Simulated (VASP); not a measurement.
A run of VASP 6.6.1 is set up as follows.

The input INCAR:

```
SYSTEM = Ta2H
PREC = Accurate
ENCUT = 500
EDIFF = 1E-7
ISMEAR = 0
SIGMA = 0.1
LREAL = .False.
LASPH = .True.
NELM = 120
ALGO = Normal
ISIF = 3
LWAVE = .False.
LCHARG = .False.
GGA = PE
IBRION = 2
NSW = 90
EDIFFG = -0.04
GGA_COMPAT = .False.
NELMIN = 4
```

The input KPOINTS:

```
regular mesh
0
Gamma
  6 6 6
  0 0 0
```

The input POSCAR:

```
Ta2H
1.0
    0.0000000000      2.8154731700      2.8154731700
    2.8154731700      0.0000000000      2.8154731700
    2.8154731700      2.8154731700      0.0000000000
Ta H
2 1
Direct
    0.2500000000      0.2500000000      0.2500000000
    0.7500000000      0.7500000000      0.7500000000
    0.5000000000      0.5000000000      0.5000000000
```

Potentials or basis: VASP PAW PBE potentials, release 64 (Ta_pv, H).

The run is started by

```bash
$ cat potpaw_PBE.64/Ta_pv/POTCAR potpaw_PBE.64/H/POTCAR > POTCAR
$ mpirun -np 1 vasp_std > vasp.out
```

Estimate the space group after relaxing (to 0.1 Å).

Fm-3m (No. 225).

Predict the band gap on the k mesh.

zero (an odd number of electrons rules out a gap without spin polarisation).

What does it give for the relaxed cell?

a = 3.902 Å, b = 3.902 Å, c = 3.902 Å, α = 60.00°, β = 60.00°, γ = 60.00°.

Estimate the relaxed volume.

14.00 Å³/atom.

Step by step:
```tsv
step	energy change (eV)	largest force (eV/Å)	pressure (GPa)	volume (Å³)
1	0.0000	0.0000	-8.56	44.64
2	-0.0081	0.0000	9.68	39.70
3	-0.0741	0.0000	-0.07	42.01
```

Caveat: spin-orbit coupling is left out, which moves the levels of the heavy elements.

The PBE cell relaxation behind this (3 atoms in its input) took 67 s of wall time on one MPI rank of Intel Xeon 8481C. The host was shared with other jobs.
